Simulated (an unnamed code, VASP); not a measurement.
**NaCl in VASP and in the unnamed code**

```
Na Cl
1.0
     3.89227    0.00000    0.00000
    -1.94614    3.37081    0.00000
     0.00000    0.00000    6.73682
Na Cl
2 2
Direct
  0.00000 0.00000 0.00000
  0.00000 0.00000 0.50000
  0.33333 0.66667 0.25000
  0.66667 0.33333 0.75000
```

Alike in both runs: task single point; functional r2SCAN; k mesh 6 × 6 × 4; no spin polarisation.

```csv
,VASP,unnamed code
version,VASP 6.6.1,unnamed code
potentials or method,"VASP PAW PBE potentials, release 64 (Na_pv, Cl)","plane waves, PAW"
plane-wave cutoff (eV),520,500
occupations,"gaussian, width 0.01 eV",fixed
valence electrons in the cell,28,32
```

|  | VASP | unnamed code | unnamed code less VASP |
| --- | --- | --- | --- |
| gap on the k mesh at the Fermi level (eV) | 5.89 | 5.86 | -0.023 |
| pressure (GPa) | -0.2 | 0.0 | +0.22 |
| traceless stress, the component that is largest in VASP (GPa) | -0.07 | 0.00 | +0.075 |

VASP's potentials were made for PBE, not for r2SCAN. VASP's potentials hold 28 valence electrons a cell and the unnamed code's 32, so a difference there can come from the potentials and not from the codes.

Cost of the runs:

|  | VASP | unnamed code |
| --- | --- | --- |
| wall time | not given | 2.9 s |
| run on | 1 core | 2 threads |
| processor | Intel Xeon 6975P-C (Granite Rapids) | Arm Neoverse V2 |
| launch command | `mpirun -np 1 vasp_std > vasp.out` | `dft run input.yaml --threads 2 --pin off --max-ram 2764MiB --backend cpu --events-out ev --progress --plain --runs-dir out` |

Each time is that of a single run on a host shared with other jobs, which can slow it. A time includes anything else that the run computed. The unnamed code was a development build. These times show the scale of the cost.
